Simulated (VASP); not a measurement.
# GeH4 in VASP: relaxation of the atoms with PBE

Aim: the relaxation of the atoms of GeH4 with PBE.

Program: VASP 6.6.1. These are calculated values, not measurements. Logs are shortened: lines on timing, memory, paths and dates and some standing lists are left out, and cuts for length are marked.

## Step 1: The cell of the first run

The cell holds a molecule in a box, 5 atoms: a = 12.000 Å, b = 12.500 Å, c = 13.000 Å, α = 90.00°, β = 90.00°, γ = 90.00°.

## Step 2: Relaxation of the atoms, PBE

INCAR

```
  PREC = Accurate
  ENCUT = 450
  EDIFF = 1E-7
  ISMEAR = 0
  SIGMA = 0.05
  LREAL = False
  LASPH = True
  NELM = 120
  ALGO = Normal
  ISIF = 2
  LWAVE = False
  LCHARG = False
  GGA = PE
  IBRION = 2
  NSW = 80
  EDIFFG = -0.005
  GGA_COMPAT = False
  NELMIN = 4
  NELMDL = -8
```

KPOINTS

```
Automatic mesh
0
Gamma
  1 1 1
```

POSCAR

```
GeH4
1.0
   12.0000000000      0.0000000000      0.0000000000
    0.0000000000     12.5000000000      0.0000000000
    0.0000000000      0.0000000000     13.0000000000
Ge H
1 4
Direct
    0.5000000000      0.5000000000      0.5000000000
    0.5736121600      0.5706676700      0.5679496900
    0.5736121600      0.4293323300      0.4320503100
    0.4263878400      0.5706676700      0.4320503100
    0.4263878400      0.4293323300      0.5679496900
```

Potentials or basis: VASP PAW PBE potentials, release 64 (Ge_d, H).

Started as:

```sh
> cat potpaw_PBE.64/Ge_d/POTCAR potpaw_PBE.64/H/POTCAR > POTCAR
> mpirun -np 1 vasp_gam > vasp.out
```

OUTCAR:

```text
PREC = Accurate
   ENCUT = 450
   EDIFF = 1E-7
   ISMEAR = 0
   LREAL = False
   LASPH = True
   NELM = 120
   ISIF = 2
   GGA = PE
   IBRION = 2
   NSW = 80
   EDIFFG = -0.005
   NELMIN = 4
   NELMDL = -8

 ion  position               nearest neighbor table
   1  0.500  0.500  0.500-   2 1.53   3 1.53   4 1.53   5 1.53
   2  0.574  0.571  0.568-   1 1.53
   3  0.574  0.429  0.432-   1 1.53
   4  0.426  0.571  0.432-   1 1.53
   5  0.426  0.429  0.568-   1 1.53

  LATTYP: Found a simple orthorhombic cell.
 ALAT       =    12.0000000000
 B/A-ratio  =     1.0416666667
 C/A-ratio  =     1.0833333333

  Lattice vectors:

 A1 = (  12.0000000000,   0.0000000000,   0.0000000000)
 A2 = (   0.0000000000,  12.5000000000,   0.0000000000)
 A3 = (   0.0000000000,   0.0000000000,  13.0000000000)

Analysis of symmetry for initial positions (statically):
=====================================================================
 Subroutine PRICEL returns:
 Original cell was already a primitive cell.

 Routine SETGRP: Setting up the symmetry group for a
 simple orthorhombic supercell.

 Subroutine GETGRP returns: Found  4 space group operations
 (whereof  4 operations were pure point group operations)
 out of a pool of  8 trial point group operations.

The static configuration has the point symmetry D_2 .

Analysis of symmetry for dynamics (positions and initial velocities):
=====================================================================
 Subroutine PRICEL returns:
 Original cell was already a primitive cell.

 Routine SETGRP: Setting up the symmetry group for a
 simple orthorhombic supercell.

 Subroutine GETGRP returns: Found  4 space group operations
 (whereof  4 operations were pure point group operations)
 out of a pool of  8 trial point group operations.

The dynamic configuration has the point symmetry D_2 .

 Subroutine INISYM returns: Found  4 space group operations
 (whereof  4 operations are pure point group operations),
 and found     1 'primitive' translations

----------------------------------------------------------------------------------------

                                     Primitive cell

  volume of cell :    1950.0000

  direct lattice vectors                    reciprocal lattice vectors
    12.000000000  0.000000000  0.000000000     0.083333333  0.000000000  0.000000000
     0.000000000 12.500000000  0.000000000     0.000000000  0.080000000  0.000000000
     0.000000000  0.000000000 13.000000000     0.000000000  0.000000000  0.076923077

  length of vectors
    12.000000000 12.500000000 13.000000000     0.083333333  0.080000000  0.076923077

  position of ions in fractional coordinates (direct lattice)
     0.500000000  0.500000000  0.500000000
     0.573612160  0.570667670  0.567949690
     0.573612160  0.429332330  0.432050310
     0.426387840  0.570667670  0.432050310
     0.426387840  0.429332330  0.567949690

  ion indices of the primitive-cell ions
   primitive index   ion index
                 1           1
                 2           2
                 3           3
                 4           4
                 5           5

----------------------------------------------------------------------------------------

 KPOINTS: Automatic mesh

Automatic generation of k-mesh.
 Grid dimensions read from file:
 generate k-points for:    1    1    1

 Generating k-lattice:

  Cartesian coordinates                     Fractional coordinates (reciprocal lattice)
     0.083333333  0.000000000  0.000000000     1.000000000  0.000000000  0.000000000
     0.000000000  0.080000000  0.000000000     0.000000000  1.000000000  0.000000000
     0.000000000  0.000000000  0.076923077     0.000000000  0.000000000  1.000000000

  Length of vectors
     0.083333333  0.080000000  0.076923077

  Shift w.r.t. Gamma in fractional coordinates (k-lattice)
     0.000000000  0.000000000  0.000000000

 Subroutine IBZKPT returns following result:
 ===========================================

 Found      1 irreducible k-points:

 Following reciprocal coordinates:
            Coordinates               Weight
  0.000000  0.000000  0.000000      1.000000
   k-points           NKPTS =      1   k-points in BZ     NKDIM =      1   number of bands    NBANDS=     13
   number of dos      NEDOS =    301   number of ions     NIONS =      5
   total plane-waves  NPLWV = 680400
   dimension x,y,z NGX =    84 NGY =   90 NGZ =   90
   dimension x,y,z NGXF=   168 NGYF=  180 NGZF=  180
   ions per type =               1   4
   NGX,Y,Z   is equivalent  to a cutoff of  11.64, 11.97, 11.51 a.u.
   NGXF,Y,Z  is equivalent  to a cutoff of  23.27, 23.94, 23.02 a.u.
 SYSTEM =  unknown system
   PREC   = accura    normal or accurate (medium, high low for compatibility)
   ISTART =      0    job   : 0-new  1-cont  2-samecut
   ICHARG =      2    charge: 1-file 2-atom 10-const
   ISPIN  =      1    spin polarized calculation?
   LNONCOLLINEAR =      F non collinear calculations
   LSORBIT =      F    spin-orbit coupling
   LASPH  =      T    aspherical Exc in radial PAW
   ENCUT  =  450.0 eV  33.07 Ry    5.75 a.u.  20.76 21.62 22.49*2*pi/ulx,y,z
   NELM   =    120;   NELMIN=  4; NELMDL= -8     # of ELM steps
   EDIFF  = 0.1E-06   stopping-criterion for ELM
   LREAL  =      F    real-space projection
   EDIFFG = -.5E-02   stopping-criterion for IOM
   NSW    =     80    number of steps for IOM
   IBRION =      2    ionic relax: 0-MD 1-quasi-New 2-CG
   NFREE  =      1    steps in history (QN), initial steepest desc. (CG)
   ISIF   =      2    stress and relaxation
   ISYM   =      2    0-nonsym 1-usesym 2-fastsym
   POTIM  = 0.5000    time-step for ionic-motion
   TEBEG  =    0.0;   TEEND  =   0.0 temperature during run
   PSTRESS=    0.0 pullay stress
   NELECT =      18.0000    total number of electrons
   NUPDOWN=      -1.0000    fix difference up-down
   EMIN   =  10.00;   EMAX   =-10.00  energy-range for DOS
   EFERMI =   0.00;   METHOD = LEGACY
   ISMEAR =     0;   SIGMA  =   0.05  broadening in eV -4-tet -1-fermi 0-gaus
   EFERMI_NEDOS =   21; number of points for ismear=-14 and -15
   IALGO  =     38    algorithm
   IMIX   =      4    mixing-type and parameters
     AMIX     =   0.40;   BMIX     =  1.00
     AMIX_MAG =   1.60;   BMIX_MAG =  1.00
  volume/ion in A,a.u.               =     390.00      2631.85
  Fermi-wavevector in a.u.,A,eV,Ry     =   0.343416  0.648963  1.604599  0.117935
  Thomas-Fermi vector in A             =   1.249581
   LORBIT       =      0    0 simple, 1 ext, 2 COOP (PROOUT), +10 PAW based schemes
   GGA     = PE    functional components
   LHFCALC =     F    Hartree Fock is set to
   AEXX    =    0.0000 exact exchange contribution
   IVDW    =     0    specifies the selected vdW correction
   LEPSILON=     F    determine dielectric tensor
   LRPA    =     F    only Hartree local field effects (RPA)
 conjugate gradient relaxation of ions
 non-spin polarized calculation
 Gauss-broadening in eV      SIGMA  =   0.05
  energy-cutoff  :      450.00
  volume of cell :     1950.00
 maximum number of plane-waves:     21118
 NGX is ok and might be reduce to    84

--------------------------------------- Ionic step        1  -------------------------------------------

 number of electron      17.9999981 magnetization

 Free energy of the ion-electron system (eV)
  ---------------------------------------------------
  ext. energy  EPLUGINS =         0.00000000
  ---------------------------------------------------
  free energy    TOTEN  =       -17.51963974 eV

  energy without entropy =      -17.51963974  energy(sigma->0) =      -17.51963974

------------------------ aborting loop because EDIFF is reached ----------------------------------------

  FORCE on cell =-STRESS in cart. coord.  units (eV):
  Direction    XX          YY          ZZ          XY          YZ          ZX
  --------------------------------------------------------------------------------------
  -------------------------------------------------------------------------------------
  Total       -0.0640098     -0.0639563     -0.0604557      0.0000000      0.0000000      0.0000000
  in kB       -0.0525923     -0.0525484     -0.0496721      0.0000000      0.0000000      0.0000000
  external PRESSURE =      -0.0516043 kB  Pullay stress =       0.0000000 kB
[... 63 lines left out ...]
  energy  without entropy=      -17.5199263179  energy(sigma->0) =      -17.51992632

--------------------------------------- Ionic step        3  -------------------------------------------

 number of electron      17.9999980 magnetization

 Free energy of the ion-electron system (eV)
  ---------------------------------------------------
  ext. energy  EPLUGINS =         0.00000000
  ---------------------------------------------------
  free energy    TOTEN  =       -17.51993930 eV

  energy without entropy =      -17.51993930  energy(sigma->0) =      -17.51993930

 E-fermi :  -7.9577     XC(G=0):  -0.5158

 val. band max:       -8.1937656051   @ k =   0.0000   0.0000   0.0000
 cond. band min:      -0.7114624967   @ k =   0.0000   0.0000   0.0000
 fundamental gap:      7.4823031084
 Fermi energy:        -7.9577115096

 k-point     1 :       0.0000    0.0000    0.0000
  band No.  band energies     occupation
      1     -28.4753      2.00000
      2     -28.4753      2.00000
      3     -28.4753      2.00000
      4     -28.3982      2.00000
      5     -28.3982      2.00000
      6     -14.0316      2.00000
      7      -8.1938      2.00000
      8      -8.1938      2.00000
      9      -8.1938      2.00000
     10      -0.7115      0.00000
     11       0.3106      0.00000
     12       0.3136      0.00000
     13       0.4448      0.00000
[... 30 lines left out ...]
  FREE ENERGIE OF THE ION-ELECTRON SYSTEM (eV)
  ---------------------------------------------------
  free  energy   TOTEN  =       -17.5199393008 eV

  energy  without entropy=      -17.5199393008  energy(sigma->0) =      -17.51993930

 reached required accuracy - stopping structural energy minimisation
```

It took 7.3 min on 1 thread of Intel Xeon 8481C, shared host; peak memory 1.2 GiB.

Results:

- Free energy: -17.5199 eV
- Energy gained by relaxing: 0.1 meV/atom
- Ionic steps: 3
- Gap between the frontier levels: 7.48 eV

The path:
```tsv
step	energy change (eV)	largest force (eV/Å)	pressure (GPa)
1	0.0000	0.0497	-0.01
2	-0.0003	0.0108	-0.01
3	-0.0003	0.0009	-0.01
```

Final structure:
```cif
data_structure
_symmetry_space_group_name_H-M 'P 1'
_symmetry_Int_Tables_number 1
_cell_length_a 12.0000
_cell_length_b 12.5000
_cell_length_c 13.0000
_cell_angle_alpha 90.000
_cell_angle_beta 90.000
_cell_angle_gamma 90.000
_cell_volume 1950.00
loop_
_atom_site_label
_atom_site_type_symbol
_atom_site_fract_x
_atom_site_fract_y
_atom_site_fract_z
_atom_site_occupancy
Ge1 Ge 0.50000 0.50000 0.50000 1
H1 H 0.57376 0.57081 0.56809 1
H2 H 0.57376 0.42919 0.43191 1
H3 H 0.42624 0.57081 0.43191 1
H4 H 0.42624 0.42919 0.56809 1
```

Levels at points of the mesh, in eV from the valence-band top:
| k point | band 7 | band 8 | band 9 | band 10 | band 11 | band 12 |
| --- | --- | --- | --- | --- | --- | --- |
| (0.00, 0.00, 0.00) | 0.00 | 0.00 | 0.00 | 7.48 | 8.50 | 8.51 |
